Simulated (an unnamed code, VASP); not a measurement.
# Two plane-wave programs on K27BrCl26

```
CELL_PARAMETERS angstrom
0.00000 9.43941 9.43941
9.43941 0.00000 9.43941
9.43941 9.43941 0.00000
ATOMIC_POSITIONS crystal
K 0.99997 0.99997 0.99997
K 0.99579 0.99579 0.33755
K 0.99997 0.99997 0.66675
K 0.99579 0.33755 0.99579
K 0.99579 0.33755 0.33755
K 0.99967 0.33366 0.66667
K 0.99997 0.66675 0.99997
K 0.99967 0.66667 0.33366
K 0.99967 0.66667 0.66667
K 0.33755 0.99579 0.99579
K 0.33755 0.99579 0.33755
K 0.33366 0.99967 0.66667
K 0.33755 0.33755 0.99579
K 0.33336 0.33336 0.33336
K 0.33336 0.33336 0.66659
K 0.33366 0.66667 0.99967
K 0.33336 0.66659 0.33336
K 0.33366 0.66667 0.66667
K 0.66675 0.99997 0.99997
K 0.66667 0.99967 0.33366
K 0.66667 0.99967 0.66667
K 0.66667 0.33366 0.99967
K 0.66659 0.33336 0.33336
K 0.66667 0.33366 0.66667
K 0.66667 0.66667 0.99967
K 0.66667 0.66667 0.33366
K 0.66667 0.66667 0.66667
Br 0.16667 0.16667 0.16667
Cl 0.16667 0.16667 0.50048
Cl 0.16667 0.16667 0.83285
Cl 0.16667 0.50048 0.16667
Cl 0.16661 0.50002 0.50002
Cl 0.16667 0.50048 0.83285
Cl 0.16667 0.83285 0.16667
Cl 0.16667 0.83285 0.50048
Cl 0.16673 0.83331 0.83331
Cl 0.50048 0.16667 0.16667
Cl 0.50002 0.16661 0.50002
Cl 0.50048 0.16667 0.83285
Cl 0.50002 0.50002 0.16661
Cl 0.50002 0.50002 0.50002
Cl 0.50175 0.50175 0.83159
Cl 0.50048 0.83285 0.16667
Cl 0.50175 0.83159 0.50175
Cl 0.50175 0.83159 0.83159
Cl 0.83285 0.16667 0.16667
Cl 0.83285 0.16667 0.50048
Cl 0.83331 0.16673 0.83331
Cl 0.83285 0.50048 0.16667
Cl 0.83159 0.50175 0.50175
Cl 0.83159 0.50175 0.83159
Cl 0.83331 0.83331 0.16673
Cl 0.83159 0.83159 0.50175
Cl 0.83331 0.83331 0.83331
```

Alike in both runs: functional PBE; k mesh 2 × 2 × 2; occupations fermi-dirac, width 0.01 eV; no spin polarisation.

The unnamed code relaxed the structure, and its values are those at the end. VASP's run is a single point on that final structure, the one shown.

|  | VASP | unnamed code |
| --- | --- | --- |
| version | VASP 6.6.1 | unnamed code |
| potentials or method | VASP PAW PBE potentials, release 64 (K_sv, Br, Cl) | plane-wave PAW, scalar-relativistic |
| plane-wave cutoff (eV) | 520 | 420 |
| valence electrons in the cell | 432 | 432 |

```csv
,VASP,unnamed code,unnamed code less VASP
gap on the k mesh at the Fermi level (eV),5.05,5.06,+0.002
pressure (GPa),0.9,0.9,-0.02
rms of the force components (eV/Å),0.008,0.008,+0.0001
```

The functional is the same, so the differences come from potentials, cutoffs and numerics. The unnamed code's warnings: stress scf threshold loose.

How long it took:

|  | unnamed code | VASP |
| --- | --- | --- |
| wall time | 79 s | not given |
| run on | 4 threads | 1 MPI rank |
| processor | Arm Neoverse V2 | AMD EPYC 7R13 (Zen 3) |
| GPUs | none | 1 NVIDIA H100 GPU |
| launch command | `dft run input.yaml --threads 4 --pin off --max-ram 8192MiB --backend cpu --events-out ev --progress --plain --runs-dir out` | `mpirun -np 1 vasp_std > vasp.out` |

Each time is that of a single run on a host shared with other jobs, which can slow it. The unnamed code's time covers its whole relaxation, of 3 steps. The unnamed code was a development build. These times show the scale of the cost.
